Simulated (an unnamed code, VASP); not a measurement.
Te3WCl2: VASP beside the unnamed code

```
CELL_PARAMETERS angstrom
5.10010 0.00000 0.00000
0.00000 5.10010 0.00000
0.00000 0.00000 7.64064
ATOMIC_POSITIONS crystal
Te 0.50000 0.00000 0.50000
Te 0.00000 0.50000 0.50000
Te 0.50000 0.50000 0.50000
W 0.00000 0.00000 0.50000
Cl 0.00000 0.00000 0.73524
Cl 0.00000 0.00000 0.26476
```

Alike in both runs: task relaxation of cell and atoms; functional PBE; k mesh 4 × 4 × 2; occupations gaussian, width 0.1 eV; no spin polarisation.

|  | VASP | unnamed code |
| --- | --- | --- |
| version | VASP 6.6.1 | unnamed code |
| potentials or method | VASP PAW PBE potentials, release 64 (Te, W_sv, Cl) | scalar-relativistic, plane waves, PAW |
| plane-wave cutoff (eV) | 600 | 420 |
| valence electrons in the cell | 46 | 76 |

|  | VASP | unnamed code | unnamed code less VASP |
| --- | --- | --- | --- |
| gap on the k mesh at the Fermi level, each at its own relaxed structure (eV) | none | none | - |
| relaxed volume (Å³/atom) | 46.67 | 46.24 | -0.426 |
| relaxed length of the cell vector where the two differ most in proportion (Å) | 5.794 | 5.775 | -0.0194 |

A gap of «none» marks a metal or a gap that the smearing closes. VASP's potentials hold 46 valence electrons a cell and the unnamed code's 76, so a difference there can come from the potentials and not from the codes.

The k mesh is coarse, so the values compare programs but aren't converged. Spin-orbit coupling is off throughout. Noted on VASP's run: the volume moved by over 15 %.

Time and hardware:

|  | VASP | unnamed code |
| --- | --- | --- |
| wall time | not given | 32 s |
| run on | 1 core | 1 thread |
| processor | Intel Xeon 6975P-C (Granite Rapids) | Intel Xeon 6975P-C (Granite Rapids) |
| launch command | `mpirun -np 1 vasp_std > vasp.out` | `dft run input.yaml --threads 1 --pin off --max-ram 2560MiB --backend cpu --events-out ev --progress --plain --runs-dir out` |

Each time is that of a single run on a shared host, so it is rough. The unnamed code's time covers its whole relaxation, of 7 steps. The unnamed code was a development build.
